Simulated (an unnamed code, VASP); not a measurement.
## GaN in VASP and in the unnamed code

POSCAR

```
GaN
1.0
    0.0000000000      2.2535006075      2.3098381227
    2.2535006075      0.0000000000      2.3098381227
    2.2535006075      2.2535006075      0.0000000000
Ga N
1 1
Direct
    0.0000000000      0.0000000000      0.0000000000
    0.7500000000      0.7500000000      0.7500000000
```

Contents of INCAR.step1:

```
SYSTEM = GaN
ALGO     = Normal         ! electronic algorithm
EDIFF    = 1E-5           ! SCF threshold, eV
ENCUT    = 1460           ! plane-wave cutoff, eV
GGA      = PE             ! functional
GGA_COMPAT= .False.      
ISMEAR   = 0              ! smearing method
LASPH    = .True.         ! aspherical terms in the spheres
LCHARG   = .False.        ! write CHGCAR
LREAL    = .False.        ! projectors in reciprocal space
LWAVE    = .True.         ! write WAVECAR
NBANDS   = 16             ! bands
NELM     = 120            ! most SCF steps
PREC     = Accurate       ! precision mode
SIGMA    = 0.05           ! smearing width, eV
```

File INCAR.step2:

```
SYSTEM = GaN
ALGO     = Normal         ! electronic algorithm
EDIFF    = 1E-6           ! SCF threshold, eV
ENCUT    = 1460           ! plane-wave cutoff, eV
GGA_COMPAT= .False.      
ISIF     = 2              ! what is computed and relaxed
ISMEAR   = 0              ! smearing method
ISTART   = 1            
LASPH    = .True.         ! aspherical terms in the spheres
LCHARG   = .False.        ! write CHGCAR
LMIXTAU  = .True.       
LREAL    = .False.        ! projectors in reciprocal space
LWAVE    = .False.        ! write WAVECAR
METAGGA  = R2SCAN         ! meta-GGA
NBANDS   = 16             ! bands
NELM     = 120            ! most SCF steps
PREC     = Accurate       ! precision mode
SIGMA    = 0.05           ! smearing width, eV
```

KPOINTS

```
k-points
0
Gamma
  10 10 10
  0 0 0
```

Input for the unnamed code:

```yaml
crystal:
  lattice:
    - [0.0, 2.2535006075, 2.3098381227]
    - [2.2535006075, 0.0, 2.3098381227]
    - [2.2535006075, 2.2535006075, 0.0]
  atoms:
    - { symbol: Ga, position: [0.0, 0.0, 0.0] }
    - { symbol: "N", position: [0.75, 0.75, 0.75] }
basis:
  ecutwfc: 500
kpoints:
  mp_grid: { grid: [10, 10, 10] }
hamiltonian:
  xc: r2scan
scf:
  occupations: { method: gaussian, width: 0.05 }
output:
  forces: true
  stress: true
  eigenvalues: true
```

Change from the starting cell: strain +0.000 along x and y, +0.025 along z, atoms carried along.

Alike in both runs: task single point; functional r2SCAN; k mesh 10 × 10 × 10; occupations gaussian, width 0.05 eV; no spin polarisation.

```csv
,VASP,unnamed code
version,VASP 6.6.1,unnamed code
potentials or method,"VASP PAW PBE potentials, release 64 (Ga_d, N_h)","scalar-relativistic, plane waves, PAW"
plane-wave cutoff (eV),1460,500
valence electrons in the cell,18,18
```

The unnamed code gave:

```
gap on the k mesh at the Fermi level (eV)                     : 1.92
least direct gap on the mesh (eV)                             : 1.92
pressure (GPa)                                                : -5.7
traceless stress, the component that is largest in VASP (GPa) : -2.33
```

Q: Which values does VASP return?

A: gap on the k mesh at the Fermi level (eV): 1.91; least direct gap on the mesh (eV): 1.91; pressure (GPa): -4.7; traceless stress, the component that is largest in VASP (GPa): -2.30.

VASP's potentials were made for PBE, not for r2SCAN. With one functional, cell and mesh, what is left measures potentials, basis and numerics.

Time and hardware:

|  | VASP | unnamed code |
| --- | --- | --- |
| wall time | not given | 14 s |
| run on | 1 core | 1 thread |
| processor | AMD EPYC 7R43 (Zen 3) | Intel Xeon at 2.5 GHz (Skylake/Cascade Lake) |
| launch command | `mpirun -np 1 vasp_std > vasp.out` | `dft run input.yaml --threads 1 --pin off --max-ram 2560MiB --backend cpu --events-out ev --progress --plain --runs-dir out` |

Each time is that of a single run on a host shared with other jobs, which can slow it. A run may also have computed things that aren't shown. The unnamed code was a development build. These times show the scale of the cost.
